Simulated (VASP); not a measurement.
# TiB (R3m) in VASP: single point with r2SCAN

Aim: the single point of TiB with r2SCAN.

All numbers are computed with VASP 6.6.1; they aren't measurements. Logs are shortened: lines on timing, memory, paths and dates and some standing lists are left out, and cuts for length are marked.

### 1 The cell of the first run

The structure is trigonal, space group R3m (No. 160). Conventional cell: a = 2.971 Å, b = 2.971 Å, c = 7.278 Å, α = 90.00°, β = 90.00°, γ = 120.00°. Ti (site symmetry 3m) has 4 B at 1.76 to 2.02 Å within 2.3 Å. Within 2.3 Å of B (site symmetry 3m) lie 4 Ti at 1.76 to 2.02 Å.

### 2 Single point, r2SCAN

POSCAR

```
TiB
1.0
    0.0000000000      2.1010000000      2.1010000000
    2.1010000000      0.0000000000      2.1010000000
    2.1010000000      2.1010000000      0.0000000000
Ti B
1 1
Direct
    0.8324393530      0.7225202157      0.7225202157
    0.0000000000      0.0000000000      0.0000000000
```

INCAR.step1

```
  PREC = Accurate
  ENCUT = 550
  ISMEAR = 0
  SIGMA = 0.15
  LREAL = F
  LASPH = T
  NELM = 120
  NBANDS = 14
  GGA = PE
  ALGO = Normal
  EDIFF = 1E-5
  LWAVE = T
  LCHARG = F
  GGA_COMPAT = F
```

INCAR.step2

```
  PREC = Accurate
  ENCUT = 550
  EDIFF = 1E-6
  ISMEAR = 0
  SIGMA = 0.15
  LREAL = F
  LASPH = T
  NELM = 120
  ALGO = Normal
  ISIF = 2
  LWAVE = F
  LCHARG = F
  METAGGA = R2SCAN
  LMIXTAU = T
  NBANDS = 14
  ISTART = 1
  GGA_COMPAT = F
```

KPOINTS

```
regular mesh
0
Gamma
  20 20 20
```

Potentials or basis: VASP PAW PBE potentials, release 64 (Ti_sv, B).

Run with:

```bash
$ cat potpaw_PBE.64/Ti_sv/POTCAR potpaw_PBE.64/B/POTCAR > POTCAR
$ cp INCAR.step1 INCAR
$ mpirun -np 1 vasp_std > vasp.out
$ cp INCAR.step2 INCAR
$ mpirun -np 1 vasp_std > vasp.out
```

OUTCAR:

```text
PREC = Accurate
   ENCUT = 550
   EDIFF = 1E-6
   ISMEAR = 0
   LREAL = F
   LASPH = T
   NELM = 120
   ISIF = 2
   METAGGA = R2SCAN
   ISTART = 1

 ion  position               nearest neighbor table
   1  0.832  0.723  0.723-   2 1.76   2 1.76   2 1.76   2 2.02
   2  0.000  0.000  0.000-   1 1.76   1 1.76   1 1.76   1 2.02

  LATTYP: Found a face centered cubic cell.
 ALAT       =     4.2020000000

  Lattice vectors:

 A1 = (   0.0000000000,   2.1010000000,   2.1010000000)
 A2 = (   2.1010000000,   0.0000000000,   2.1010000000)
 A3 = (   2.1010000000,   2.1010000000,   0.0000000000)

Analysis of symmetry for initial positions (statically):
=====================================================================
 Subroutine PRICEL returns:
 Original cell was already a primitive cell.

 Routine SETGRP: Setting up the symmetry group for a
 face centered cubic supercell.

 Subroutine GETGRP returns: Found  6 space group operations
 (whereof  6 operations were pure point group operations)
 out of a pool of 48 trial point group operations.

The static configuration has the point symmetry C_3v.

Analysis of symmetry for dynamics (positions and initial velocities):
=====================================================================
 Subroutine PRICEL returns:
 Original cell was already a primitive cell.

 Routine SETGRP: Setting up the symmetry group for a
 face centered cubic supercell.

 Subroutine GETGRP returns: Found  6 space group operations
 (whereof  6 operations were pure point group operations)
 out of a pool of 48 trial point group operations.

The dynamic configuration has the point symmetry C_3v.

 Subroutine INISYM returns: Found  6 space group operations
 (whereof  6 operations are pure point group operations),
 and found     1 'primitive' translations

----------------------------------------------------------------------------------------

                                     Primitive cell

  volume of cell :      18.5485

  direct lattice vectors                    reciprocal lattice vectors
     0.000000000  2.101000000  2.101000000    -0.237981913  0.237981913  0.237981913
     2.101000000  0.000000000  2.101000000     0.237981913 -0.237981913  0.237981913
     2.101000000  2.101000000  0.000000000     0.237981913  0.237981913 -0.237981913

  length of vectors
     2.971262695  2.971262695  2.971262695     0.412196765  0.412196765  0.412196765

  position of ions in fractional coordinates (direct lattice)
     0.832439353  0.722520216  0.722520216
     0.000000000  0.000000000  0.000000000

  ion indices of the primitive-cell ions
   primitive index   ion index
                 1           1
                 2           2

----------------------------------------------------------------------------------------

 KPOINTS: regular mesh

Automatic generation of k-mesh.
 Grid dimensions read from file:
 generate k-points for:   20   20   20

 Generating k-lattice:

  Cartesian coordinates                     Fractional coordinates (reciprocal lattice)
    -0.011899096  0.011899096  0.011899096     0.050000000  0.000000000  0.000000000
     0.011899096 -0.011899096  0.011899096     0.000000000  0.050000000  0.000000000
     0.011899096  0.011899096 -0.011899096     0.000000000  0.000000000  0.050000000

  Length of vectors
     0.020609838  0.020609838  0.020609838

  Shift w.r.t. Gamma in fractional coordinates (k-lattice)
     0.000000000  0.000000000  0.000000000

 Subroutine IBZKPT returns following result:
 ===========================================

 Found    781 irreducible k-points:

 Following reciprocal coordinates:
            Coordinates               Weight
  0.000000  0.000000  0.000000      1.000000
  0.050000  0.000000  0.000000      2.000000
  0.000000  0.050000  0.000000      6.000000
  0.100000  0.000000  0.000000      2.000000
  0.000000  0.100000  0.000000      6.000000
  0.150000  0.000000  0.000000      2.000000
[... 16 lines left out ...]
  0.100000  0.050000  0.000000      6.000000
  0.000000  0.100000  0.050000     12.000000
 [... further k-points ...]
   k-points           NKPTS =    781   k-points in BZ     NKDIM =    781   number of bands    NBANDS=     14
   number of dos      NEDOS =    301   number of ions     NIONS =      2
   total plane-waves  NPLWV =  13824
   dimension x,y,z NGX =    24 NGY =   24 NGZ =   24
   dimension x,y,z NGXF=    48 NGYF=   48 NGZF=   48
   ions per type =               1   1
   NGX,Y,Z   is equivalent  to a cutoff of  13.43, 13.43, 13.43 a.u.
   NGXF,Y,Z  is equivalent  to a cutoff of  26.86, 26.86, 26.86 a.u.
 SYSTEM =  unknown system
   PREC   = accura    normal or accurate (medium, high low for compatibility)
   ISTART =      1    job   : 0-new  1-cont  2-samecut
   ICHARG =      0    charge: 1-file 2-atom 10-const
   ISPIN  =      1    spin polarized calculation?
   LNONCOLLINEAR =      F non collinear calculations
   LSORBIT =      F    spin-orbit coupling
   LASPH  =      T    aspherical Exc in radial PAW
   ENCUT  =  550.0 eV  40.42 Ry    6.36 a.u.   5.68  5.68  5.68*2*pi/ulx,y,z
   NELM   =    120;   NELMIN=  2; NELMDL=  0     # of ELM steps
   EDIFF  = 0.1E-05   stopping-criterion for ELM
   LREAL  =      F    real-space projection
   EDIFFG = 0.1E-04   stopping-criterion for IOM
   NSW    =      0    number of steps for IOM
   IBRION =     -1    ionic relax: 0-MD 1-quasi-New 2-CG
   NFREE  =      0    steps in history (QN), initial steepest desc. (CG)
   ISIF   =      2    stress and relaxation
   ISYM   =      2    0-nonsym 1-usesym 2-fastsym
   POTIM  = 0.5000    time-step for ionic-motion
   TEBEG  =    0.0;   TEEND  =   0.0 temperature during run
   PSTRESS=    0.0 pullay stress
   NELECT =      15.0000    total number of electrons
   NUPDOWN=      -1.0000    fix difference up-down
   EMIN   =  10.00;   EMAX   =-10.00  energy-range for DOS
   EFERMI =   0.00;   METHOD = LEGACY
   ISMEAR =     0;   SIGMA  =   0.15  broadening in eV -4-tet -1-fermi 0-gaus
   EFERMI_NEDOS =   21; number of points for ismear=-14 and -15
   IALGO  =     38    algorithm
   IMIX   =      4    mixing-type and parameters
     AMIX     =   0.40;   BMIX     =  1.00
     AMIX_MAG =   1.60;   BMIX_MAG =  1.00
  volume/ion in A,a.u.               =       9.27        62.59
  Fermi-wavevector in a.u.,A,eV,Ry     =   1.525232  2.882270 31.651671  2.326332
  Thomas-Fermi vector in A             =   2.633430
   LORBIT       =      0    0 simple, 1 ext, 2 COOP (PROOUT), +10 PAW based schemes
   METAGGA = R2SCAN    functional components
   LHFCALC =     F    Hartree Fock is set to
   AEXX    =    0.0000 exact exchange contribution
   IVDW    =     0    specifies the selected vdW correction
   LEPSILON=     F    determine dielectric tensor
   LRPA    =     F    only Hartree local field effects (RPA)
 non-spin polarized calculation
 Gauss-broadening in eV      SIGMA  =   0.15
  energy-cutoff  :      550.00
  volume of cell :       18.55
 maximum number of plane-waves:       560
   NGX = 11   NGY = 11   NGZ = 11

 number of electron      15.0000001 magnetization

 Free energy of the ion-electron system (eV)
  ---------------------------------------------------
  ext. energy  EPLUGINS =         0.00000000
  ---------------------------------------------------
  free energy    TOTEN  =       -15.46761655 eV

  energy without entropy =      -15.45791264  energy(sigma->0) =      -15.46276459

 E-fermi :   9.3937     XC(G=0): -13.6745

 val. band max:        9.3889630981   @ k =   0.3500   0.0000  -0.4500
 cond. band min:       9.3943074890   @ k =   0.4000   0.1000  -0.4500
 fundamental gap:      0.0053443908
 Fermi energy:         9.3937297352

 k-point     1 :       0.0000    0.0000    0.0000
  band No.  band energies     occupation
      1     -47.7760      2.00000
      2     -22.9404      2.00000
      3     -22.9404      2.00000
      4     -22.6993      2.00000
      5      -0.2083      2.00000
      6       7.0214      2.00000
      7       7.0214      2.00000
      8       7.9276      2.00000
      9      12.9267      0.00000
     10      12.9267      0.00000
     11      19.3901      0.00000
     12      23.2984      0.00000
     13      24.0770      0.00000
     14      24.0770      0.00000

 k-point     2 :       0.0500    0.0000    0.0000
  band No.  band energies     occupation
      1     -47.7731      2.00000
      2     -22.9430      2.00000
      3     -22.9430      2.00000
      4     -22.7194      2.00000
      5      -0.1402      2.00000
      6       7.0397      2.00000
      7       7.0397      2.00000
      8       7.8703      2.00000
      9      12.9117      0.00000
     10      12.9117      0.00000
     11      19.4487      0.00000
     12      23.2569      0.00000
     13      24.0842      0.00000
     14      24.0842      0.00000

 k-point     3 :       0.0000    0.0500    0.0000
  band No.  band energies     occupation
      1     -47.7731      2.00000
      2     -22.9600      2.00000
      3     -22.9440      2.00000
      4     -22.7036      2.00000
      5      -0.1328      2.00000
      6       6.9964      2.00000
      7       7.0735      2.00000
      8       7.9477      2.00000
      9      12.8837      0.00000
     10      12.8862      0.00000
     11      19.4415      0.00000
     12      23.3692      0.00000
     13      23.9275      0.00000
     14      24.0367      0.00000
[... 324 lines left out ...]
 k-point    23 :       0.1000    0.0500    0.0000
  band No.  band energies     occupation
      1     -47.7654      2.00000
      2     -22.9611      2.00000
      3     -22.9580      2.00000
      4     -22.7545      2.00000
      5       0.0458      2.00000
      6       7.0236      2.00000
      7       7.1207      2.00000
      8       7.8227      2.00000
      9      12.6971      0.00000
     10      13.0049      0.00000
     11      19.5746      0.00000
     12      23.2821      0.00000
     13      23.8888      0.00000
     14      24.0593      0.00000

 k-point    24 :       0.0000    0.1000    0.0500
  band No.  band energies     occupation
      1     -47.7653      2.00000
      2     -22.9981      2.00000
      3     -22.9558      2.00000
      4     -22.7240      2.00000
      5       0.0606      2.00000
      6       6.9481      2.00000
      7       7.1877      2.00000
      8       7.9639      2.00000
      9      12.6443      0.00000
     10      12.9562      0.00000
     11      19.5599      0.00000
     12      23.4333      0.00000
     13      23.6766      0.00000
     14      23.9343      0.00000

 [... further k-points ...]

------------------------ aborting loop because EDIFF is reached ----------------------------------------

  FORCE on cell =-STRESS in cart. coord.  units (eV):
  Direction    XX          YY          ZZ          XY          YZ          ZX
  --------------------------------------------------------------------------------------
  -------------------------------------------------------------------------------------
  Total       14.2683986     14.2683986     14.2683986      3.3636974     -3.3636974      3.3636974
  in kB     1232.4737098   1232.4737098   1232.4737098    290.5489788   -290.5489788    290.5489788
  external PRESSURE =    1232.4737098 kB  Pullay stress =       0.0000000 kB

 VOLUME and BASIS-vectors are now :
 -----------------------------------------------------------------------------
  energy-cutoff  :      550.00
  volume of cell :       18.55
      direct lattice vectors                 reciprocal lattice vectors
     0.000000000  2.101000000  2.101000000    -0.237981913  0.237981913  0.237981913
     2.101000000  0.000000000  2.101000000     0.237981913 -0.237981913  0.237981913
     2.101000000  2.101000000  0.000000000     0.237981913  0.237981913 -0.237981913

 POSITION                                       TOTAL-FORCE (eV/Angst)
 -----------------------------------------------------------------------------------
      3.03603      3.26697      3.26697         1.373741     -1.373741     -1.373741
      0.00000      0.00000      0.00000        -1.373741      1.373741      1.373741
 -----------------------------------------------------------------------------------
    total drift:                               -0.000150      0.000151      0.000151

  FREE ENERGIE OF THE ION-ELECTRON SYSTEM (eV)
  ---------------------------------------------------
  free  energy   TOTEN  =       -15.4676165489 eV

  energy  without entropy=      -15.4579126398  energy(sigma->0) =      -15.46276459
```

Run time: 20 min. Hardware: 1 thread of Oxide Virtual Turin-like, shared host; peak memory 0.31 GiB.

What came out:

```yaml
Free_energy: -15.4676 eV
Pressure: 123.2 GPa
Largest_force: 2.379 eV/Å
Band_gap_on_the_k_mesh: zero (an odd number of electrons rules out a gap without spin polarisation)
```

Forces in eV/Å, atoms in the order of the input:
```
Ti   1.374 -1.374 -1.374
B   -1.374  1.374  1.374
```

Levels at points of the mesh, in eV from the Fermi level:
```tsv
k point	band 4	band 5	band 6	band 7	band 8	band 9	band 10	band 11	band 12	band 13
(0.00, 0.00, 0.00)	-32.09	-9.60	-2.37	-2.37	-1.47	3.53	3.53	10.00	13.90	14.68
(0.50, 0.00, 0.00)	-32.44	-6.38	-3.09	-2.10	-2.10	4.56	4.56	7.43	12.40	12.40
(0.00, 0.50, 0.00)	-32.22	-6.03	-2.62	-1.52	-0.52	3.91	4.49	6.00	9.50	10.08
(0.50, 0.50, 0.00)	-32.45	-5.26	-4.53	0.73	1.67	2.49	5.06	5.97	6.73	8.27
```

Caveat: the cell differs from its parent crystal (all Ti atoms moved -0.200 Å, as atom 1 towards its neighbour atom 2 (B) at 1.820 Å); the cell stands under pressure; the PAW data sets were made with another functional, which shifts forces and pressure a little; an odd number of electrons without spin polarisation forces a metal; a magnetic or distorted state may lie lower.
